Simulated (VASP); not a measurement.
Runs of VASP 6.6.1 on Ta. The structure is that of space group Fm-3m (No. 225), or close to it. The cells are those of the table. This isn't the form of Ta at room conditions, which is bcc.

| task | level | potentials or basis | spin | cell | cutoff (eV) | gap on the mesh (eV) | pressure (GPa) |
| --- | --- | --- | --- | --- | --- | --- | --- |
| electric field gradients | PBE | VASP PAW PBE potentials, release 64 (Ta_pv) | off | a = 2.925 Å, angles 60.0°, 1 atom | 400 | none | 13.1 |
| single point | PBE | VASP PAW PBE potentials, release 64 (Ta_pv) | non-collinear, zero start, SOC | a = 2.986 Å, angles 60.0°, 1 atom | 500 | - | (b) |
| electric field gradients | LDA | VASP PAW LDA potentials, release 64 (Ta_pv) | off | a = 2.986 Å, angles 60.0°, 1 atom | 400 | none | -10.6 |
| electric field gradients | PBE | VASP PAW PBE potentials, release 64 (Ta_pv) | off | a = 2.966 Å, angles 60.0°, 1 atom | 400 | none | 4.0 |
| relaxation of cell and atoms | PBE | VASP PAW PBE potentials, release 64 (Ta_pv) | off | relaxed from a = 2.824 Å, angles 60.0°, 1 atom | 500 | none | 0.0 |
| single point | PBE | VASP PAW PBE potentials, release 64 (Ta_pv) | off | a = 2.986 Å, angles 60.0°, 1 atom | 500 | none | 0.0 |
| single point | LDA | VASP PAW LDA potentials, release 64 (Ta_pv) | off | a = 2.946 Å, angles 60.0°, 1 atom | 500 | none | -3.0 |
| electric field gradients | PBE | VASP PAW PBE potentials, release 64 (Ta_pv) | off | a = 2.986 Å, angles 60.0°, 1 atom | 400 | none | 0.0 |
| electric field gradients | PBE | VASP PAW PBE potentials, release 64 (Ta_pv) | off | a = 3.044 Å, angles 60.0°, 1 atom | 400 | none | (a) |

Alike in all rows: k mesh 14 × 14 × 14; smearing fermi-dirac 0.05 eV.

Q: Estimate the missing entries.

A: (a) -10.0; (b) -0.3.

Caveats: spin-orbit coupling is left out, which moves the levels of the heavy elements (at least some runs); the cell stands under tension (at least some runs); the cell stands under pressure (at least some runs).

A k mesh can miss the band edges, and rows without SOC leave out spin-orbit coupling on Ta.

A gap of «none» marks levels without a gap at the run's occupations.

Timing: 9 timed runs behind this needed 6.1 to 90 s of wall time each (median 14 s), on one MPI rank of Intel Xeon (Emerald Rapids) or Intel Xeon 8481C. Among them: LDA single point, 6.7 s; PBE single point, 13 s; PBE single point with spin-orbit coupling, 58 s; PBE cell relaxation, 90 s. Launch command of the longest: `mpirun -np 1 vasp_std > vasp.out`. This isn't a like-for-like benchmark. The hosts were shared, so the times are rough.
